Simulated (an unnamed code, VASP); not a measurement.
# One calculation of ZrB, two programs

The input INCAR:

```
SYSTEM = ZrB
ALGO = Normal
EDIFF = 1E-6
ENCUT = 520
GGA = PS
ISIF = 2
ISMEAR = 0
LASPH = .True.
LCHARG = .False.
LREAL = .False.
LWAVE = .False.
NBANDS = 23
NELM = 100
PREC = Accurate
SIGMA = 0.1
```

KPOINTS

```
k-points
0
Gamma
  16 16 12
  0 0 0
```

The input POSCAR:

```
ZrB
1.0
    2.4311025527      2.4311025527      0.0000000000
   -2.4311025527      2.4311025527      0.0000000000
    0.0000000000      0.0000000000      4.6677169012
Zr B
2 2
Direct
    0.0000000000      0.0000000000      0.0000000000
    0.5000000000      0.5000000000      0.5000000000
    0.5000000000      0.5000000000      0.0000000000
    0.0000000000      0.0000000000      0.5000000000
```

Input for the unnamed code:

```yaml
crystal:
  lattice:
    - [2.4311025527, 2.4311025527, 0.0]
    - [-2.4311025527, 2.4311025527, 0.0]
    - [0.0, 0.0, 4.6677169012]
  atoms:
    - { symbol: Zr, position: [0.0, 0.0, 0.0] }
    - { symbol: Zr, position: [0.5, 0.5, 0.5] }
    - { symbol: B, position: [0.5, 0.5, 0.0] }
    - { symbol: B, position: [0.0, 0.0, 0.5] }
basis:
  ecutwfc: 420
kpoints:
  mp_grid: { grid: [16, 16, 12] }
hamiltonian:
  xc: pbesol
scf:
  occupations: { method: gaussian, width: 0.1 }
output:
  forces: true
  stress: true
  eigenvalues: true
  write_density: true
  write_potential: true
  elf: true
  volumetric_format: npy
```

Change from the starting cell: strain along c alone, the other axes held, atoms relaxed: -4.0 %.

Alike in both runs: task single point; functional PBEsol; k mesh 16 × 16 × 12; occupations gaussian, width 0.1 eV; no spin polarisation.

|  | VASP | unnamed code |
| --- | --- | --- |
| version | VASP 6.6.1 | unnamed code |
| potentials or method | VASP PAW PBE potentials, release 64 (Zr_sv, B), cutoff 520 eV | scalar-relativistic, plane waves, PAW |
| valence electrons in the cell | 30 | 30 |

VASP gave:

```
gap on the k mesh at the Fermi level (eV)                     : none
pressure (GPa)                                                : 8.2
traceless stress, the component that is largest in VASP (GPa) : 10.14
```

Q: Estimate the unnamed code's values.

A: gap on the k mesh at the Fermi level (eV): none; pressure (GPa): 8.0; traceless stress, the component that is largest in VASP (GPa): 10.10.

VASP's potentials were made for PBE, not for PBEsol. A gap of «none» marks a metal or a gap that the smearing closes. With one functional, cell and mesh, what is left measures potentials, basis and numerics.

How long it took:

|  | unnamed code | VASP |
| --- | --- | --- |
| wall time | 16 s | not given |
| run on | 1 thread | 1 core |
| processor | Arm Neoverse V2 | Intel Xeon 8259CL |
| launch command | `dft run input.yaml --threads 1 --pin off --max-ram 2560MiB --backend cpu --events-out ev --progress --plain --runs-dir out` | `mpirun -np 1 vasp_std > vasp.out` |

Each time is that of a single run on a host shared with other jobs, which can slow it. A run may also have computed things that aren't shown. The unnamed code was a development build. These times show the scale of the cost.
